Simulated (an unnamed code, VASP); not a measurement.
# One calculation of Al3Cu, two programs

File INCAR:

```
SYSTEM = Al3Cu
PREC = Accurate
ENCUT = 520
EDIFF = 1E-6
ISMEAR = 0
SIGMA = 0.1
LREAL = .False.
LASPH = .True.
NELM = 100
ALGO = Fast
ISIF = 2
LWAVE = .False.
LCHARG = .False.
GGA = PS
NBANDS = 18
```

KPOINTS

```
regular mesh
0
Gamma
  18 18 8
  0 0 0
```

The input POSCAR:

```
Al3Cu
1.0
    2.7796830103      0.0000000000      0.0000000000
    0.0000000000      2.7796830103      0.0000000000
    0.0000000000      0.0000000000      7.6029571112
Al Cu
3 1
Direct
    0.0000000000      0.0000000000      0.5000000000
    0.5000000000      0.5000000000      0.2206884218
    0.5000000000      0.5000000000      0.7793115782
    0.0000000000      0.0000000000      0.0000000000
```

Input for the unnamed code:

```yaml
crystal:
  lattice:
    - [2.7796830103, 0.0, 0.0]
    - [0.0, 2.7796830103, 0.0]
    - [0.0, 0.0, 7.6029571112]
  atoms:
    - { symbol: Al, position: [0.0, 0.0, 0.5] }
    - { symbol: Al, position: [0.5, 0.5, 0.2206884218] }
    - { symbol: Al, position: [0.5, 0.5, 0.7793115782] }
    - { symbol: Cu, position: [0.0, 0.0, 0.0] }
basis:
  ecutwfc: 420
kpoints:
  mp_grid: { grid: [18, 18, 8] }
hamiltonian:
  xc: pbesol
scf:
  occupations: { method: gaussian, width: 0.1 }
output:
  forces: true
  stress: true
  eigenvalues: true
```

Alike in both runs: task single point; functional PBEsol; k mesh 18 × 18 × 8; occupations gaussian, width 0.1 eV; no spin polarisation.

```csv
,VASP,unnamed code
version,VASP 6.6.1,unnamed code
potentials or method,"VASP PAW PBE potentials, release 64 (Al, Cu)","scalar-relativistic, plane waves, PAW"
plane-wave cutoff (eV),520,420
valence electrons in the cell,20,28
```

VASP gave:

- gap on the k mesh at the Fermi level (eV): none
- pressure (GPa): 0.1
- traceless stress, the component that is largest in VASP (GPa): -0.14
- rms of the force components (eV/Å): 0.027

Question: Which values does the unnamed code return?

Answer: gap on the k mesh at the Fermi level (eV): none; pressure (GPa): 0.0; traceless stress, the component that is largest in VASP (GPa): -0.14; rms of the force components (eV/Å): 0.018.

VASP's potentials were made for PBE, not for PBEsol. Atom by atom the forces differ by 0.009 eV/Å (rms over components). A gap of «none» marks a metal or a gap that the smearing closes. VASP's potentials hold 20 valence electrons a cell and the unnamed code's 28, so a difference there can come from the potentials and not from the codes.

Cost of the runs:

- unnamed code: 13 s of wall time on 1 thread of an Arm Neoverse V2, started by `dft run input.yaml --threads 1 --pin off --max-ram 2560MiB --backend cpu --events-out ev --progress --plain --runs-dir out`.

Each run was timed once on a host shared with other jobs, which can slow it. A run may also have computed things that aren't shown. The unnamed code was a development build.
